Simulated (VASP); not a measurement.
# EuO (Fm-3m) in VASP: single point with PBE

Aim: the single point of EuO with PBE.

Everything below comes from runs of VASP 6.6.1. Logs are shortened: lines on timing, memory, paths and dates and some standing lists are left out, and cuts for length are marked.

## (1) The cell of the first run

The structure is cubic, space group Fm-3m (No. 225). The conventional cell has a = 5.061 Å, b = 5.061 Å, c = 5.061 Å, α = 90.00°, β = 90.00°, γ = 90.00°. Eu (site symmetry m-3m) has 6 O at 2.53 Å within 3.3 Å. Within 3.3 Å of O (site symmetry m-3m) lie 6 Eu at 2.53 Å.

## (2) Single point, PBE, collinear spin, ferromagnetic start

Input file INCAR:

```
PREC = Accurate
ENCUT = 600
EDIFF = 1E-6
ISMEAR = 0
SIGMA = 0.1
LREAL = F
LASPH = T
NELM = 200
ALGO = Normal
ISIF = 2
LWAVE = F
LCHARG = T
ISPIN = 2
MAGMOM = 7.24 0
LORBIT = 11
LMAXMIX = 6
GGA = PE
LELF = T
LVHAR = T
NBANDS = 22
GGA_COMPAT = F
```

Input file KPOINTS:

```
Automatic mesh
0
Gamma
  12 12 12
```

Input file POSCAR:

```
EuO
1.0
    3.5788398331      0.0000000000      0.0000000000
   -1.7894199165      3.0993662115      0.0000000000
    1.7894199165      1.0331220705      2.9221104874
Eu O
1 1
Direct
    0.0000000000      0.5000000000      0.5000000000
    0.0000000000      0.0000000000      0.0000000000
```

Potentials or basis: VASP PAW PBE potentials, release 64 (Eu, O).

On the command line:

```bash
> cat potpaw_PBE.64/Eu/POTCAR potpaw_PBE.64/O/POTCAR > POTCAR
> mpirun -np 1 vasp_std > vasp.out
```

OUTCAR:

```text
PREC = Accurate
   ENCUT = 600
   EDIFF = 1E-6
   ISMEAR = 0
   LREAL = F
   LASPH = T
   NELM = 200
   ISIF = 2
   ISPIN = 2
   LORBIT = 11
   GGA = PE

 ion  position               nearest neighbor table
   1  0.000  0.500  0.500-   2 2.53   2 2.53   2 2.53   2 2.53   2 2.53   2 2.53
   2  0.000  0.000  0.000-   1 2.53   1 2.53   1 2.53   1 2.53   1 2.53   1 2.53

  LATTYP: Found a face centered cubic cell.
 ALAT       =     5.0612438295

  Lattice vectors:

 A1 = (  -3.5788398331,  -0.0000000000,   0.0000000000)
 A2 = (  -1.7894199166,   1.0331220705,   2.9221104874)
 A3 = (  -1.7894199165,   3.0993662115,   0.0000000000)

Analysis of symmetry for initial positions (statically):
=====================================================================
 Subroutine PRICEL returns:
 Original cell was already a primitive cell.

 Routine SETGRP: Setting up the symmetry group for a
 face centered cubic supercell.

 Subroutine GETGRP returns: Found 48 space group operations
 (whereof 48 operations were pure point group operations)
 out of a pool of 48 trial point group operations.

The static configuration has the point symmetry O_h .

Analysis of symmetry for dynamics (positions and initial velocities):
=====================================================================
 Subroutine PRICEL returns:
 Original cell was already a primitive cell.

 Routine SETGRP: Setting up the symmetry group for a
 face centered cubic supercell.

 Subroutine GETGRP returns: Found 48 space group operations
 (whereof 48 operations were pure point group operations)
 out of a pool of 48 trial point group operations.

The dynamic configuration has the point symmetry O_h .

Analysis of structural, dynamic, and magnetic symmetry:
=====================================================================
 Subroutine PRICEL returns:
 Original cell was already a primitive cell.

 Routine SETGRP: Setting up the symmetry group for a
 face centered cubic supercell.

 Subroutine GETGRP returns: Found 48 space group operations
 (whereof 48 operations were pure point group operations)
 out of a pool of 48 trial point group operations.

The overall configuration has the point symmetry O_h .

 Subroutine INISYM returns: Found 48 space group operations
 (whereof 48 operations are pure point group operations),
 and found     1 'primitive' translations

----------------------------------------------------------------------------------------

[... 116 lines left out ...]
   LORBIT       =     11    0 simple, 1 ext, 2 COOP (PROOUT), +10 PAW based schemes
   GGA     = PE    functional components
   LHFCALC =     F    Hartree Fock is set to
   AEXX    =    0.0000 exact exchange contribution
   IVDW    =     0    specifies the selected vdW correction
   LEPSILON=     F    determine dielectric tensor
   LRPA    =     F    only Hartree local field effects (RPA)
 spin polarized calculation
 Gauss-broadening in eV      SIGMA  =   0.10
  energy-cutoff  :      600.00
  volume of cell :       32.41
 maximum number of plane-waves:      1106
 NGX is ok and might be reduce to    30
   NGX = 15   NGY = 15   NGZ = 15

 number of electron      23.0000000 magnetization       6.9471630

 Free energy of the ion-electron system (eV)
  ---------------------------------------------------
  ext. energy  EPLUGINS =         0.00000000
  ---------------------------------------------------
  free energy    TOTEN  =       -22.04530491 eV

  energy without entropy =      -22.03887137  energy(sigma->0) =      -22.04208814

 E-fermi :   5.0271     XC(G=0): -11.1307

 val. band max:        5.0251326923   @ k =   0.4167   0.0833   0.0000
 cond. band min:       5.0386712011   @ k =   0.0000   0.0833  -0.0000
 fundamental gap:      0.0135385088
 Fermi energy:         5.0270834430

 spin component 1

 k-point     1 :       0.0000    0.0000    0.0000
  band No.  band energies     occupation
      1     -36.4985      1.00000
      2     -14.8361      1.00000
      3     -14.8361      1.00000
      4     -14.8361      1.00000
      5     -13.9058      1.00000
      6       1.0011      1.00000
[... 589 lines left out ...]
     21      13.6870      0.00000
     22      15.1819      0.00000

 [... further k-points ...]

 spin component 2

 k-point     1 :       0.0000    0.0000    0.0000
  band No.  band energies     occupation
      1     -33.4640      1.00000
      2     -13.9751      1.00000
      3     -12.5445      1.00000
      4     -12.5445      1.00000
      5     -12.5445      1.00000
      6       1.0907      1.00000
[... 589 lines left out ...]
     21      15.1155      0.00000
     22      16.5115      0.00000

 [... further k-points ...]

------------------------ aborting loop because EDIFF is reached ----------------------------------------

  FORCE on cell =-STRESS in cart. coord.  units (eV):
  Direction    XX          YY          ZZ          XY          YZ          ZX
  --------------------------------------------------------------------------------------
  -------------------------------------------------------------------------------------
  Total       -0.0404841     -0.0404841     -0.0404841     -0.0000000     -0.0000000      0.0000000
  in kB       -2.0011689     -2.0011689     -2.0011689     -0.0000000     -0.0000000      0.0000000
  external PRESSURE =      -2.0011689 kB  Pullay stress =       0.0000000 kB

 VOLUME and BASIS-vectors are now :
 -----------------------------------------------------------------------------
  energy-cutoff  :      600.00
  volume of cell :       32.41
      direct lattice vectors                 reciprocal lattice vectors
     3.578839833  0.000000000  0.000000000     0.279420160  0.161323305 -0.228145606
    -1.789419916  3.099366212  0.000000000     0.000000000  0.322646610 -0.114072803
     1.789419916  1.033122070  2.922110487     0.000000000  0.000000000  0.342218408

 POSITION                                       TOTAL-FORCE (eV/Angst)
 -----------------------------------------------------------------------------------
      0.00000      2.06624      1.46106         0.000000     -0.000000      0.000000
      0.00000      0.00000      0.00000        -0.000000      0.000000      0.000000
 -----------------------------------------------------------------------------------
    total drift:                                0.000000      0.000000      0.000000

  FREE ENERGIE OF THE ION-ELECTRON SYSTEM (eV)
  ---------------------------------------------------
  free  energy   TOTEN  =       -22.0453049124 eV

  energy  without entropy=      -22.0388713702  energy(sigma->0) =      -22.04208814

 total charge

# of ion       s       p       d       f       tot
--------------------------------------------------
    1        2.033   5.768   0.428   6.600  14.828
    2        1.552   3.411   0.000   0.000   4.963
--------------------------------------------------
tot          3.585   9.179   0.428   6.600  19.792

 magnetization (x)

# of ion       s       p       d       f       tot
--------------------------------------------------
    1       -0.012  -0.104   0.150   6.541   6.574
    2       -0.004  -0.092   0.000   0.000  -0.097
--------------------------------------------------
tot         -0.017  -0.197   0.150   6.541   6.478
```

Wall time 3.5 min (1 thread of Intel Xeon Platinum 8488C (Sapphire Rapids), shared host); peak memory 0.28 GiB.

Results:

| Property | Result |
| --- | --- |
| Free energy | -22.0453 eV |
| Pressure | -0.2 GPa |
| Net moment | 6.95 μB per cell |
| Site moments | Eu +6.57; O -0.10 μB |
| Valence electrons inside the program's atomic spheres | Eu 14.83; O 4.96 |

Caveat: spin-orbit coupling is left out, which moves the levels of the heavy elements; a cell with one magnetic atom can't hold antiferromagnetic order, which such compounds often take; without U or exact exchange the f levels are misplaced, which can close gaps and shift moments and volumes.
